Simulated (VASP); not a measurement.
# Hg2O: relaxation of cell and atoms with PBE

Crystal: Hg2O.

```
CELL_PARAMETERS angstrom
3.01506 0.00000 0.00000
0.00000 4.93821 0.00000
0.00000 0.00000 4.96378
ATOMIC_POSITIONS crystal
Hg 0.00000 0.72455 0.50000
Hg 0.00000 0.27545 0.50000
O 0.50000 0.00000 0.00000
```

The cell was generated, and may not be a known phase.

| Item | Value |
| --- | --- |
| Program | VASP 6.6.1 |
| Task | relaxation of cell and atoms |
| Functional | PBE |
| Potentials or basis | VASP PAW PBE potentials, release 64 (Hg, O) |
| Cutoff | 600 eV |
| k mesh | 5 × 3 × 3 |
| Occupations | gaussian, width 0.15 eV |
| Spin | no spin polarisation |
| Dipole correction | no |
| Further INCAR settings | ALGO = Normal; EDIFF = 1e-07; IBRION = 2; EDIFFG = -0.08; NSW = 36; ISIF = 3 |

```
Relaxed volume                        : 18.35 Å³/atom
Relaxed cell                          : a = 3.177 Å, b = 5.671 Å, c = 3.056 Å, α = 90.00°, β = 90.00°, γ = 90.00°
Space group after relaxing (to 0.1 Å) : Pmmm (No. 47)
Energy gained by relaxing             : 1228.2 meV/atom
Ionic steps                           : 19
Pressure after relaxing               : 0.1 GPa
Largest force after relaxing          : 0.072 eV/Å
Band gap on the k mesh                : zero (bands 15 and 16 overlap by 0.70 eV)
```

Forces in eV/Å, atoms in the order of the input:
```
Hg   0.000 -0.072  0.000
Hg   0.000  0.072  0.000
O    0.000  0.000  0.000
```

Stress tensor (GPa, compression positive):
```
-0.20  0.00  0.00
 0.00  0.03  0.00
 0.00  0.00  0.39
```

Step by step:
```csv
step,energy change (eV),largest force (eV/Å),pressure (GPa),volume (Å³)
1,0.0000,9.8729,12.48,73.91
2,-0.9827,4.0130,0.94,91.93
3,-1.0204,3.8464,0.74,91.46
4,-1.5246,0.3196,-8.15,96.08
5,-1.6505,0.2044,-6.30,94.62
6,-2.1240,0.4123,-3.20,80.95
7,-2.1776,0.5521,-0.71,76.44
8,-2.4143,0.6123,-0.50,71.75
9,-2.8693,1.6963,5.92,57.63
10,-3.0248,1.2563,3.21,57.61
11,-3.1672,0.8551,0.44,57.42
12,-3.0056,0.2307,3.48,56.42
13,-3.1820,0.6045,0.03,57.21
14,-3.3808,0.4109,-1.73,57.19
15,-3.5147,0.3496,-1.91,57.00
16,-3.6130,0.2736,-0.90,55.70
17,-3.6694,0.0132,1.66,54.03
18,-3.6698,0.0257,2.04,53.82
19,-3.6845,0.0717,0.08,55.06
```

Final structure:
```yaml
crystal:
  lattice:
    - [3.17697, 0.00000, 0.00000]
    - [0.00000, 5.67112, 0.00000]
    - [0.00000, 0.00000, 3.05579]
  atoms:
    - { symbol: Hg, position: [0.00000, 0.74005, 0.50000] }
    - { symbol: Hg, position: [0.00000, 0.25995, 0.50000] }
    - { symbol: O, position: [0.50000, 0.00000, 0.00000] }
```

Levels at points of the mesh, in eV from the Fermi level:
```csv
k point,band 11,band 12,band 13,band 14,band 15,band 16,band 17,band 18,band 19
"(0.00, 0.00, 0.00)",-5.27,-5.22,-2.91,-1.25,-0.96,1.53,1.96,10.53,14.17
```

It took 7.2 min on 1 thread of Intel Xeon 8481C (shared host), peak memory 0.21 GiB.

Caveat: the k points lie up to 0.69 Å⁻¹ apart in the final cell, too coarse for converged energies and pressures of a metal; the volume moved by over 15 % at a fixed basis, so the end points are rough; semilocal functionals underestimate gaps, and a narrow one can read as zero; spin-orbit coupling is left out, which moves the levels of the heavy elements; the relaxation stopped at a loose force limit of 0.08 eV/Å, so its end isn't a converged minimum.
